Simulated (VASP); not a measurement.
Write the native input for VASP 6.6.1 that does the following.

```yaml
Task: single point
Functional: PBE
Potentials_or_basis: VASP PAW PBE potentials, release 64 (Ta_pv, Mn_pv, N)
Cutoff: 520 eV
k_mesh: 6 × 6 × 14
Occupations: gaussian, width 0.1 eV
Spin: no spin polarisation
Dipole_correction: no
Further_INCAR_settings: ALGO = Normal; EDIFF = 1e-07; NBANDS = 35
```

The structure of TaMn2N3 lies in POSCAR:

```
TaMn2N3
1.0
    5.7833582529      0.0000000000      0.0000000000
   -2.8916791265      5.0085351662      0.0000000000
    0.0000000000      0.0000000000      2.6931629255
Ta Mn N
1 2 3
Direct
    0.0000000000      0.0000000000      0.5000000000
    0.3333333333      0.6666666667      0.5000000000
    0.6666666667      0.3333333333      0.5000000000
    0.5000000000      0.0000000000      0.5000000000
    0.0000000000      0.5000000000      0.5000000000
    0.5000000000      0.5000000000      0.5000000000
```

The input as run:

INCAR

```
SYSTEM = TaMn2N3
PREC = Accurate
ENCUT = 520
EDIFF = 1E-7
ISMEAR = 0
SIGMA = 0.1
LREAL = .FALSE.
LASPH = .TRUE.
NELM = 100
ALGO = Normal
ISIF = 2
LWAVE = .FALSE.
LCHARG = .FALSE.
GGA = PE
NBANDS = 35
```

KPOINTS

```
regular mesh
0
G
  6 6 14
  0 0 0
```

Potentials or basis: VASP PAW PBE potentials, release 64 (Ta_pv, Mn_pv, N).

Launch:

```console
$ cat potpaw_PBE.64/Ta_pv/POTCAR potpaw_PBE.64/Mn_pv/POTCAR potpaw_PBE.64/N/POTCAR > POTCAR
$ mpirun -np 1 vasp_std > vasp.out
```

Results of the run:

```yaml
Pressure: 0.3 GPa
Band_gap_on_the_k_mesh: zero (band 26 reaches 6.52 eV, above the bottom of band 27 at 4.41 eV)
```

Caveat: spin-orbit coupling is left out, which moves the levels of the heavy elements; the run has no spin polarisation.

It took 3.8 min on 1 thread of Oxide Virtual Turin-like Processor, on a shared host, peak memory 0.26 GiB.
